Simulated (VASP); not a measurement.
Wanted: the native input for a VASP 6.6.1 run.

- Task: relaxation of cell and atoms
- Functional: PBE
- Potentials or basis: VASP PAW PBE potentials, release 64 (Ca_sv, Sc_sv)
- Cutoff: 600 eV
- k mesh: 4 × 4 × 4
- Occupations: gaussian, width 0.1 eV
- Spin: no spin polarisation
- Dipole correction: no
- Further INCAR settings: ALGO = Fast; EDIFF = 1e-06; IBRION = 2; EDIFFG = -0.04; NSW = 90; ISIF = 3

The structure of Ca2Sc lies in POSCAR:

```
Ca2Sc
1.0
    0.0000000000      3.3343275180      3.3343275180
    3.3343275180      0.0000000000      3.3343275180
    3.3343275180      3.3343275180      0.0000000000
Ca Sc
2 1
Direct
    0.2500000000      0.2500000000      0.2500000000
    0.7500000000      0.7500000000      0.7500000000
    0.0000000000      0.0000000000      0.0000000000
```

One way to write it, as run:

INCAR

```
SYSTEM = Ca2Sc
PREC     = Accurate       ! precision mode
ENCUT    = 600            ! plane-wave cutoff, eV
EDIFF    = 1E-6           ! SCF threshold, eV
ISMEAR   = 0              ! smearing method
SIGMA    = 0.1            ! smearing width, eV
LREAL    = .FALSE.        ! projectors in reciprocal space
LASPH    = .TRUE.         ! aspherical terms in the spheres
NELM     = 60             ! most SCF steps
ALGO     = Fast           ! electronic algorithm
ISIF     = 3              ! what is computed and relaxed
LWAVE    = .FALSE.        ! write WAVECAR
LCHARG   = .FALSE.        ! write CHGCAR
GGA      = PE             ! functional
IBRION   = 2              ! ionic algorithm
NSW      = 90             ! ionic steps
EDIFFG   = -0.04          ! ionic threshold
```

KPOINTS

```
Automatic mesh
0
G
  4 4 4
  0 0 0
```

Potentials or basis: VASP PAW PBE potentials, release 64 (Ca_sv, Sc_sv).

Run with:

```sh
$ cat potpaw_PBE.64/Ca_sv/POTCAR potpaw_PBE.64/Sc_sv/POTCAR > POTCAR
$ mpirun -np 1 vasp_std > vasp.out
```

It gave:

```
Relaxed volume                        : 43.54 Å³/atom
Relaxed cell                          : a = 5.695 Å, b = 5.695 Å, c = 5.695 Å, α = 60.00°, β = 60.00°, γ = 60.00°
Space group after relaxing (to 0.1 Å) : Fm-3m (No. 225)
Energy gained by relaxing             : 873.1 meV/atom
Ionic steps                           : 4
Pressure after relaxing               : 0.0 GPa
Band gap on the k mesh                : zero (an odd number of electrons rules out a gap without spin polarisation)
```

Caveat: the k points lie up to 0.34 Å⁻¹ apart in the final cell, too coarse for converged energies and pressures of a metal; the volume moved by over 15 % at a fixed basis, so the end points are rough.

Wall time 8 min on 1 thread of Intel(R) Xeon(R) Platinum 8259CL CPU @ 2.50GHz (Skylake/Cascade Lake) (shared host), peak memory 0.25 GiB.
